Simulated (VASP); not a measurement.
Here is a VASP 6.6.1 calculation.

Contents of INCAR:

```
ALGO = Normal
EDIFF = 1E-6
ENCUT = 500
GGA_COMPAT = False
ISIF = 2
ISMEAR = 0
LASPH = True
LCHARG = False
LREAL = False
LWAVE = False
NBANDS = 8
NELM = 120
PREC = Accurate
SIGMA = 0.1
```

The input KPOINTS:

```
k-points
0
Gamma
  24 24 24
```

File POSCAR:

```
P
1.0
   -1.3775886216      1.3775886216      1.3775886216
    1.3775886216     -1.3775886216      1.3775886216
    1.3775886216      1.3775886216     -1.3775886216
P
1
Direct
    0.0000000000      0.0000000000      0.0000000000
```

Potentials or basis: VASP PAW LDA potentials, release 64 (P).

Launch:

```bash
$ cat potpaw_LDA.64/P/POTCAR > POTCAR
$ mpirun -np 1 vasp_std > vasp.out
```

Question: Predict the pressure.

Answer: 47.4 GPa.

Question: What does it give for the band gap on the k mesh?

Answer: Zero (an odd number of electrons rules out a gap without spin polarisation).

Caveat: the cell stands under pressure; an odd number of electrons without spin polarisation forces a metal; a magnetic or distorted state may lie lower.

The LDA single point behind this needed 11 s of wall time on one MPI rank of Intel Xeon 8481C. The host was shared with other jobs.
